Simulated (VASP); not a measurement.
The system is V2O5.

```
V O
1.0
     3.54500    0.00000    0.00000
     0.00000   11.49800    0.00000
     0.00000    0.00000    4.34500
V O
4 10
Direct
  0.00000 0.14846 0.88447
  0.00000 0.85154 0.88447
  0.50000 0.64846 0.11553
  0.50000 0.35154 0.11553
  0.00000 0.31913 0.00533
  0.00000 0.68087 0.00533
  0.50000 0.81913 0.99467
  0.50000 0.18087 0.99467
  0.00000 0.00000 0.99585
  0.50000 0.50000 0.00415
  0.00000 0.14503 0.51984
  0.00000 0.85497 0.51984
  0.50000 0.64503 0.48016
  0.50000 0.35497 0.48016
```

Base run:

- Program: VASP 6.6.1
- Functional: r2SCAN
- Potentials or basis: VASP PAW PBE potentials, release 64 (V_sv, O)
- Cutoff: 520 eV
- k mesh: 6 × 2 × 5
- Occupations: fermi-dirac, width 0.02 eV
- Spin: no spin polarisation

Its results: band gap on the k mesh 2.19 eV (least direct gap 2.40 eV); pressure 0.3 GPa; largest force 0.347 eV/Å.

Q: The run is repeated on the same cell with these changes: functional from r2SCAN to LDA; potentials or basis from VASP PAW PBE potentials, release 64 (V_sv, O) to VASP PAW LDA potentials, release 64 (V_sv, O). What comes out?

A: Band gap on the k mesh 1.75 eV (least direct gap 1.97 eV); pressure -4.4 GPa; largest force 0.470 eV/Å.

Caveats: an odd mesh through Γ misses points on the zone boundary, where band edges can lie; the PAW data sets were made with another functional, which shifts forces and pressure a little (at least some runs); the cell stands under tension (at least some runs).

Of two timed runs behind this (inputs of 14 atoms), the shorter took 13 min of wall time and the longer 14 min, on one MPI rank of Intel Xeon 8259CL or Intel Xeon Platinum 8559C (Emerald Rapids). Launch command: `mpirun -np 1 vasp_std > vasp.out`. The hosts were shared with other jobs.
